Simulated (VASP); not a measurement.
# CdSiN2 (P-4m2) in VASP: further runs

Aim: see how the results for CdSiN2 move with the level of theory and the settings. Levels: r2SCAN, PBE. Tasks: single point.

Program: VASP 6.6.1. These are calculated values, not measurements. Logs are shortened: lines on timing, memory, paths and dates and some standing lists are left out, and cuts for length are marked.

## Step 1: The cell of the first run

The structure is tetragonal, space group P-4m2 (No. 115). Conventional cell: a = 2.972 Å, b = 2.972 Å, c = 5.006 Å, α = 90.00°, β = 90.00°, γ = 90.00°. Cd (site symmetry -4m2) has 4 N at 2.18 Å and 4 Cd at 2.97 Å within 3.0 Å. Within 2.3 Å of N (site symmetry 2mm) lie 2 Si at 1.74 Å and 2 Cd at 2.18 Å. Within 2.3 Å of Si (site symmetry -4m2) lie 4 N at 1.74 Å.

## Step 2: Single point, r2SCAN (11.05 Å³/atom)

File POSCAR:

```
CdSiN2
1.0
    2.9720529342      0.0000000000      0.0000000000
    0.0000000000      2.9720529342      0.0000000000
    0.0000000000      0.0000000000      5.0059135749
Cd N Si
1 2 1
Direct
    0.0000000000      0.0000000000      0.0000000000
    0.0000000000      0.5000000000      0.3197391382
    0.5000000000      0.0000000000      0.6802608618
    0.5000000000      0.5000000000      0.5000000000
```

File INCAR.step1:

```
SYSTEM = CdSiN2
ALGO     = Normal         ! electronic algorithm
EDIFF    = 1E-4           ! SCF threshold, eV
ENCUT    = 520            ! plane-wave cutoff, eV
GGA      = PE             ! functional
ISMEAR   = 0              ! smearing method
LASPH    = .True.         ! aspherical terms in the spheres
LCHARG   = .False.        ! write CHGCAR
LREAL    = .False.        ! projectors in reciprocal space
LWAVE    = .True.         ! write WAVECAR
NBANDS   = 21             ! bands
NELM     = 60             ! most SCF steps
PREC     = Accurate       ! precision mode
SIGMA    = 0.01           ! smearing width, eV
```

File INCAR.step2:

```
SYSTEM = CdSiN2
ALGO     = Normal         ! electronic algorithm
EDIFF    = 1E-6           ! SCF threshold, eV
ENCUT    = 520            ! plane-wave cutoff, eV
ISIF     = 2              ! what is computed and relaxed
ISMEAR   = 0              ! smearing method
ISTART   = 1            
LASPH    = .True.         ! aspherical terms in the spheres
LCHARG   = .False.        ! write CHGCAR
LMIXTAU  = .True.       
LREAL    = .False.        ! projectors in reciprocal space
LWAVE    = .False.        ! write WAVECAR
METAGGA  = R2SCAN         ! meta-GGA
NBANDS   = 21             ! bands
NELM     = 60             ! most SCF steps
PREC     = Accurate       ! precision mode
SIGMA    = 0.01           ! smearing width, eV
```

File KPOINTS:

```
k-points
0
Gamma
  8 8 4
  0 0 0
```

Potentials or basis: VASP PAW PBE potentials, release 64 (Cd, N, Si).

Command:

```
cat potpaw_PBE.64/Cd/POTCAR potpaw_PBE.64/N/POTCAR potpaw_PBE.64/Si/POTCAR > POTCAR
cp INCAR.step1 INCAR
mpirun -np 1 vasp_std > vasp.out
cp INCAR.step2 INCAR
mpirun -np 1 vasp_std > vasp.out
```

OUTCAR:

```text
SYSTEM = CdSiN2
   EDIFF = 1E-6
   ENCUT = 520
   ISIF = 2
   ISMEAR = 0
   ISTART = 1
   LASPH = .True.
   LREAL = .False.
   METAGGA = R2SCAN
   NELM = 60
   PREC = Accurate

 ion  position               nearest neighbor table
   1  0.000  0.000  0.000-   2 2.18   3 2.18   2 2.18   3 2.18   4 3.27   4 3.27   4 3.27   4 3.27
                             4 3.27   4 3.27   4 3.27   4 3.27
   2  0.000  0.500  0.320-   4 1.74   4 1.74   1 2.18   1 2.18
   3  0.500  0.000  0.680-   4 1.74   4 1.74   1 2.18   1 2.18
   4  0.500  0.500  0.500-   2 1.74   3 1.74   3 1.74   2 1.74   1 3.27   1 3.27   1 3.27   1 3.27
                             1 3.27   1 3.27   1 3.27   1 3.27

  LATTYP: Found a simple tetragonal cell.
 ALAT       =     2.9720529342
 C/A-ratio  =     1.6843285385

  Lattice vectors:

 A1 = (   2.9720529342,   0.0000000000,   0.0000000000)
 A2 = (   0.0000000000,   2.9720529342,   0.0000000000)
 A3 = (   0.0000000000,   0.0000000000,   5.0059135749)

Analysis of symmetry for initial positions (statically):
=====================================================================
 Subroutine PRICEL returns:
 Original cell was already a primitive cell.

 Routine SETGRP: Setting up the symmetry group for a
 simple tetragonal supercell.

 Subroutine GETGRP returns: Found  8 space group operations
 (whereof  8 operations were pure point group operations)
 out of a pool of 16 trial point group operations.

The static configuration has the point symmetry D_2d.

Analysis of symmetry for dynamics (positions and initial velocities):
=====================================================================
 Subroutine PRICEL returns:
 Original cell was already a primitive cell.

 Routine SETGRP: Setting up the symmetry group for a
 simple tetragonal supercell.

 Subroutine GETGRP returns: Found  8 space group operations
 (whereof  8 operations were pure point group operations)
 out of a pool of 16 trial point group operations.

The dynamic configuration has the point symmetry D_2d.

 Subroutine INISYM returns: Found  8 space group operations
 (whereof  8 operations are pure point group operations),
 and found     1 'primitive' translations

----------------------------------------------------------------------------------------

                                     Primitive cell

  volume of cell :      44.2177

  direct lattice vectors                    reciprocal lattice vectors
     2.972052934  0.000000000  0.000000000     0.336467762  0.000000000  0.000000000
     0.000000000  2.972052934  0.000000000     0.000000000  0.336467762  0.000000000
     0.000000000  0.000000000  5.005913575     0.000000000  0.000000000  0.199763736

  length of vectors
     2.972052934  2.972052934  5.005913575     0.336467762  0.336467762  0.199763736

  position of ions in fractional coordinates (direct lattice)
     0.000000000  0.000000000  0.000000000
     0.000000000  0.500000000  0.319739138
     0.500000000  0.000000000  0.680260862
     0.500000000  0.500000000  0.500000000

  ion indices of the primitive-cell ions
   primitive index   ion index
                 1           1
                 2           2
                 3           3
                 4           4

----------------------------------------------------------------------------------------

 KPOINTS: k-points

Automatic generation of k-mesh.
 Grid dimensions read from file:
 generate k-points for:    8    8    4

 Generating k-lattice:

  Cartesian coordinates                     Fractional coordinates (reciprocal lattice)
     0.042058470  0.000000000  0.000000000     0.125000000  0.000000000  0.000000000
     0.000000000  0.042058470  0.000000000     0.000000000  0.125000000  0.000000000
     0.000000000  0.000000000  0.049940934     0.000000000  0.000000000  0.250000000

  Length of vectors
     0.042058470  0.042058470  0.049940934

  Shift w.r.t. Gamma in fractional coordinates (k-lattice)
     0.000000000  0.000000000  0.000000000

 Subroutine IBZKPT returns following result:
 ===========================================

 Found     45 irreducible k-points:

 Following reciprocal coordinates:
            Coordinates               Weight
  0.000000  0.000000  0.000000      1.000000
  0.125000  0.000000  0.000000      4.000000
  0.250000  0.000000  0.000000      4.000000
  0.375000  0.000000  0.000000      4.000000
  0.500000  0.000000  0.000000      2.000000
  0.125000  0.125000  0.000000      4.000000
[... 16 lines left out ...]
  0.375000  0.125000  0.250000     16.000000
  0.500000  0.125000  0.250000      8.000000
 [... further k-points ...]
   k-points           NKPTS =     45   k-points in BZ     NKDIM =     45   number of bands    NBANDS=     21
   number of dos      NEDOS =    301   number of ions     NIONS =      4
   total plane-waves  NPLWV =  23040
   dimension x,y,z NGX =    24 NGY =   24 NGZ =   40
   dimension x,y,z NGXF=    48 NGYF=   48 NGZF=   80
   ions per type =               1   2   1
   NGX,Y,Z   is equivalent  to a cutoff of  13.42, 13.42, 13.28 a.u.
   NGXF,Y,Z  is equivalent  to a cutoff of  26.85, 26.85, 26.57 a.u.
 SYSTEM =  CdSiN2
   PREC   = accura    normal or accurate (medium, high low for compatibility)
   ISTART =      1    job   : 0-new  1-cont  2-samecut
   ICHARG =      0    charge: 1-file 2-atom 10-const
   ISPIN  =      1    spin polarized calculation?
   LNONCOLLINEAR =      F non collinear calculations
   LSORBIT =      F    spin-orbit coupling
   LASPH  =      T    aspherical Exc in radial PAW
   ENCUT  =  520.0 eV  38.22 Ry    6.18 a.u.   5.53  5.53  9.31*2*pi/ulx,y,z
   NELM   =     60;   NELMIN=  2; NELMDL=  0     # of ELM steps
   EDIFF  = 0.1E-05   stopping-criterion for ELM
   LREAL  =      F    real-space projection
   EDIFFG = 0.1E-04   stopping-criterion for IOM
   NSW    =      0    number of steps for IOM
   IBRION =     -1    ionic relax: 0-MD 1-quasi-New 2-CG
   NFREE  =      0    steps in history (QN), initial steepest desc. (CG)
   ISIF   =      2    stress and relaxation
   ISYM   =      2    0-nonsym 1-usesym 2-fastsym
   POTIM  = 0.5000    time-step for ionic-motion
   TEBEG  =    0.0;   TEEND  =   0.0 temperature during run
   PSTRESS=    0.0 pullay stress
   NELECT =      26.0000    total number of electrons
   NUPDOWN=      -1.0000    fix difference up-down
   EMIN   =  10.00;   EMAX   =-10.00  energy-range for DOS
   EFERMI =   0.00;   METHOD = LEGACY
   ISMEAR =     0;   SIGMA  =   0.01  broadening in eV -4-tet -1-fermi 0-gaus
   EFERMI_NEDOS =   21; number of points for ismear=-14 and -15
   IALGO  =     38    algorithm
   IMIX   =      4    mixing-type and parameters
     AMIX     =   0.40;   BMIX     =  1.00
     AMIX_MAG =   1.60;   BMIX_MAG =  1.00
  volume/ion in A,a.u.               =      11.05        74.60
  Fermi-wavevector in a.u.,A,eV,Ry     =   1.371515  2.591787 25.593274  1.881053
  Thomas-Fermi vector in A             =   2.497205
   LORBIT       =      0    0 simple, 1 ext, 2 COOP (PROOUT), +10 PAW based schemes
   METAGGA = R2SCAN    functional components
   LHFCALC =     F    Hartree Fock is set to
   AEXX    =    0.0000 exact exchange contribution
   IVDW    =     0    specifies the selected vdW correction
   LEPSILON=     F    determine dielectric tensor
   LRPA    =     F    only Hartree local field effects (RPA)
 non-spin polarized calculation
 Gauss-broadening in eV      SIGMA  =   0.01
  energy-cutoff  :      520.00
  volume of cell :       44.22
 maximum number of plane-waves:      1210
 NGX is ok and might be reduce to    24

 number of electron      26.0000011 magnetization

 Free energy of the ion-electron system (eV)
  ---------------------------------------------------
  ext. energy  EPLUGINS =         0.00000000
  ---------------------------------------------------
  free energy    TOTEN  =       -49.22282308 eV

  energy without entropy =      -49.22282308  energy(sigma->0) =      -49.22282308

 E-fermi :   5.7615     XC(G=0): -12.4081

 val. band max:        5.6368100308   @ k =   0.5000   0.0000   0.5000
 cond. band min:       7.5694869608   @ k =   0.0000   0.0000   0.0000
 fundamental gap:      1.9326769300
 Fermi energy:         5.7614624503

 k-point     1 :       0.0000    0.0000    0.0000
  band No.  band energies     occupation
      1     -12.6763      2.00000
      2      -9.4920      2.00000
      3      -3.3939      2.00000
      4      -3.0265      2.00000
      5      -2.3739      2.00000
      6      -2.3739      2.00000
[... 13 lines left out ...]
     20      18.0931      0.00000
     21      21.0471      0.00000

 k-point     2 :       0.1250    0.0000    0.0000
  band No.  band energies     occupation
      1     -12.5001      2.00000
      2      -9.4848      2.00000
      3      -3.3304      2.00000
      4      -2.9055      2.00000
      5      -2.4934      2.00000
      6      -2.3549      2.00000
[... 13 lines left out ...]
     20      18.3151      0.00000
     21      20.5330      0.00000

 k-point     3 :       0.2500    0.0000    0.0000
  band No.  band energies     occupation
      1     -11.9991      2.00000
      2      -9.5240      2.00000
      3      -3.3314      2.00000
      4      -3.0151      2.00000
      5      -2.4503      2.00000
      6      -2.3110      2.00000
[... 13 lines left out ...]
     20      17.9751      0.00000
     21      20.7095      0.00000
[... 457 lines left out ...]
 k-point    23 :       0.3750    0.1250    0.2500
  band No.  band energies     occupation
      1     -11.0872      2.00000
      2      -9.7333      2.00000
      3      -3.5407      2.00000
      4      -3.0446      2.00000
      5      -2.5450      2.00000
      6      -2.4543      2.00000
[... 13 lines left out ...]
     20      19.0293      0.00000
     21      19.4482      0.00000

 k-point    24 :       0.5000    0.1250    0.2500
  band No.  band energies     occupation
      1     -10.5863      2.00000
      2     -10.0055      2.00000
      3      -3.7940      2.00000
      4      -3.0951      2.00000
      5      -2.5845      2.00000
      6      -2.4126      2.00000
[... 13 lines left out ...]
     20      18.8467      0.00000
     21      20.2177      0.00000

 [... further k-points ...]

------------------------ aborting loop because EDIFF is reached ----------------------------------------

  FORCE on cell =-STRESS in cart. coord.  units (eV):
  Direction    XX          YY          ZZ          XY          YZ          ZX
  --------------------------------------------------------------------------------------
  -------------------------------------------------------------------------------------
  Total        4.0904946      4.0904946      4.5059082      0.0000000      0.0000000      0.0000000
  in kB      148.2142549    148.2142549    163.2662777      0.0000000      0.0000000      0.0000000
  external PRESSURE =     153.2315958 kB  Pullay stress =       0.0000000 kB

 VOLUME and BASIS-vectors are now :
 -----------------------------------------------------------------------------
  energy-cutoff  :      520.00
  volume of cell :       44.22
      direct lattice vectors                 reciprocal lattice vectors
     2.972052934  0.000000000  0.000000000     0.336467762  0.000000000  0.000000000
     0.000000000  2.972052934  0.000000000     0.000000000  0.336467762  0.000000000
     0.000000000  0.000000000  5.005913575     0.000000000  0.000000000  0.199763736

 POSITION                                       TOTAL-FORCE (eV/Angst)
 -----------------------------------------------------------------------------------
      0.00000      0.00000      0.00000         0.000000      0.000000      0.000000
      0.00000      1.48603      1.60059         0.000000      0.000000     -0.114055
      1.48603      0.00000      3.40533         0.000000      0.000000      0.114055
      1.48603      1.48603      2.50296         0.000000     -0.000000      0.000000
 -----------------------------------------------------------------------------------
    total drift:                                0.000000      0.000000      0.000000

  FREE ENERGIE OF THE ION-ELECTRON SYSTEM (eV)
  ---------------------------------------------------
  free  energy   TOTEN  =       -49.2228230825 eV

  energy  without entropy=      -49.2228230825  energy(sigma->0) =      -49.22282308
```

It took 97 s on 1 thread of Intel Xeon 8481C, shared host; peak memory 0.19 GiB.

What came out:

```
Free energy            : -49.2228 eV
Pressure               : 15.3 GPa
Largest force          : 0.114 eV/Å
Band gap on the k mesh : 1.93 eV (least direct gap 1.94 eV)
```

Forces in eV/Å, atoms in the order of the input:
```
Cd   0.000  0.000  0.000
N    0.000  0.000 -0.114
N    0.000  0.000  0.114
Si   0.000  0.000  0.000
```

Caveat: the cell stands under pressure; the PAW data sets were made with another functional, which shifts forces and pressure a little. A k mesh can miss the band edges.

## Step 3: Single point, PBE

This run uses another cell than the first one, of 11.76 Å³/atom.

File INCAR:

```
SYSTEM = CdSiN2
ALGO = Normal
EDIFF = 1E-7
ENCUT = 520
GGA = PE
ISIF = 2
ISMEAR = 0
LASPH = .TRUE.
LCHARG = .FALSE.
LREAL = .FALSE.
LWAVE = .FALSE.
NBANDS = 21
NELM = 80
PREC = Accurate
SIGMA = 0.01
```

File KPOINTS:

```
k-points
0
G
  8 8 6
  0 0 0
```

File POSCAR:

```
CdSiN2
1.0
    3.0339884445      0.0000000000      0.0000000000
    0.0000000000      3.0339884445      0.0000000000
    0.0000000000      0.0000000000      5.1102333224
Cd N Si
1 2 1
Direct
    0.0000000000      0.0000000000      0.0000000000
    0.0000000000      0.5000000000      0.3197391382
    0.5000000000      0.0000000000      0.6802608618
    0.5000000000      0.5000000000      0.5000000000
```

Potentials or basis: VASP PAW PBE potentials, release 64 (Cd, N, Si).

Command:

```
cat potpaw_PBE.64/Cd/POTCAR potpaw_PBE.64/N/POTCAR potpaw_PBE.64/Si/POTCAR > POTCAR
mpirun -np 1 vasp_std > vasp.out
```

OUTCAR:

```text
SYSTEM = CdSiN2
   EDIFF = 1E-7
   ENCUT = 520
   GGA = PE
   ISIF = 2
   ISMEAR = 0
   LASPH = .TRUE.
   LREAL = .FALSE.
   NELM = 80
   PREC = Accurate

 ion  position               nearest neighbor table
   1  0.000  0.000  0.000-   2 2.23   3 2.23   2 2.23   3 2.23   4 3.34   4 3.34   4 3.34   4 3.34
                             4 3.34   4 3.34   4 3.34   4 3.34
   2  0.000  0.500  0.320-   4 1.77   4 1.77   1 2.23   1 2.23
   3  0.500  0.000  0.680-   4 1.77   4 1.77   1 2.23   1 2.23
[... 781 lines left out ...]
  --------------------------------------------------------------------------------------
  -------------------------------------------------------------------------------------
  Total        1.5569456      1.5569456      1.5879305      0.0000000      0.0000000      0.0000000
  in kB       53.0292466     53.0292466     54.0845862      0.0000000      0.0000000      0.0000000
  external PRESSURE =      53.3810265 kB  Pullay stress =       0.0000000 kB

 VOLUME and BASIS-vectors are now :
 -----------------------------------------------------------------------------
  energy-cutoff  :      520.00
  volume of cell :       47.04
      direct lattice vectors                 reciprocal lattice vectors
     3.033988444  0.000000000  0.000000000     0.329599146  0.000000000  0.000000000
     0.000000000  3.033988444  0.000000000     0.000000000  0.329599146  0.000000000
     0.000000000  0.000000000  5.110233322     0.000000000  0.000000000  0.195685781

 POSITION                                       TOTAL-FORCE (eV/Angst)
 -----------------------------------------------------------------------------------
      0.00000      0.00000      0.00000         0.000000      0.000000      0.000000
      0.00000      1.51699      1.63394        -0.000000      0.000000      0.021790
      1.51699      0.00000      3.47629         0.000000      0.000000     -0.021790
      1.51699      1.51699      2.55512         0.000000     -0.000000      0.000000
 -----------------------------------------------------------------------------------
    total drift:                                0.000000      0.000000      0.000000

  FREE ENERGIE OF THE ION-ELECTRON SYSTEM (eV)
  ---------------------------------------------------
  free  energy   TOTEN  =       -24.2859081894 eV

  energy  without entropy=      -24.2859081894  energy(sigma->0) =      -24.28590819
```

Wall time 33 s (1 thread of Intel Xeon 8481C, shared host); peak memory 0.2 GiB.

What came out:

```
Free energy            : -24.2859 eV
Pressure               : 5.3 GPa
Largest force          : 0.022 eV/Å
Band gap on the k mesh : 1.18 eV (least direct gap 1.22 eV)
```

Forces on the atoms (eV/Å):
```
Cd   0.000  0.000  0.000
N    0.000  0.000  0.022
N    0.000  0.000 -0.022
Si   0.000  0.000  0.000
```

Caveat: the cell stands under pressure. A k mesh can miss the band edges.
